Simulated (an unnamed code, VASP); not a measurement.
## C: VASP beside the unnamed code

```
CELL_PARAMETERS angstrom
4.25517 0.00000 0.00000
0.00000 4.25517 0.00000
0.00000 0.00000 1.28229
ATOMIC_POSITIONS crystal
C 0.50000 0.50000 0.50000
```

Alike in both runs: task relaxation of cell and atoms; functional B3LYP; k mesh 3 × 3 × 10; occupations fermi-dirac, width 0.05 eV; no spin polarisation.

```csv
,VASP,unnamed code
version,VASP 6.6.1,unnamed code
potentials or method,"VASP PAW PBE potentials, release 64 (C)",unnamed-code PAW
plane-wave cutoff (eV),600,420
valence electrons in the cell,4,4
```

```csv
,VASP,unnamed code,unnamed code less VASP
relaxed volume (Å³/atom),22.98,28.77,+5.788
relaxed length of the cell vector where the two differ most in proportion (Å),4.256,4.760,+0.5042
```

VASP's potentials were made for PBE, not for B3LYP. One of these differences is far larger than is usual between the two programs; its cause wasn't traced.

The k mesh is coarse, so the values compare programs but aren't converged. Noted on the unnamed code's run: the volume moved by over 15 %; odd divisions of the mesh miss points on the zone boundary, where band edges often lie, so the gap on the mesh can be too wide; the plane-wave basis is chosen anew once the cell has moved, so the energies of steps on either side of that aren't comparable.

Run times:

- unnamed code: 128 s of wall time on 1 NVIDIA H100 GPU, with 2 threads of an AMD EPYC 7R13 (Zen 3).

Each time is that of a single run on a shared host, so it is rough. The unnamed code's time covers its whole relaxation, of 22 steps. The unnamed code was a development build. These times show the scale of the cost.
